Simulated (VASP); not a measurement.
## Ta: single point with PBEsol

Crystal: Ta.

```
Ta
1.0
    -1.67245    1.67245    1.60974
     1.67245   -1.67245    1.60974
     1.67245    1.67245   -1.60974
Ta
1
Direct
  0.00000 0.00000 0.00000
```

```
Program             : VASP 6.6.1
Task                : single point
Functional          : PBEsol
Potentials or basis : VASP PAW PBE potentials, release 64 (Ta_pv)
Cutoff              : 500 eV
k mesh              : 13 × 13 × 13
Occupations         : fermi-dirac, width 0.1 eV
Spin                : no spin polarisation
```

```json
{"Pressure": "-3.2 GPa", "Band gap on the k mesh": "zero (an odd number of electrons rules out a gap without spin polarisation)"}
```

Stress tensor (GPa, compression positive):
```
-4.53  0.00  0.00
 0.00 -4.53  0.00
 0.00  0.00 -0.45
```

Levels at points of the mesh, in eV from the Fermi level:
```
           k point  band 2  band 3  band 4  band 5  band 6  band 7  band 8  band 9
(0.00, 0.00, 0.00)  -33.04  -33.03   -7.94    0.40    0.89    0.89    3.63    4.31
```

It took 22 s on 1 thread of Intel(R) Xeon(R) Processor (Emerald Rapids), on a shared host, peak memory 0.17 GiB.

Caveat: the cell stands under tension; the PAW data sets were made with another functional, which shifts forces and pressure a little; spin-orbit coupling is left out, which moves the levels of the heavy elements.
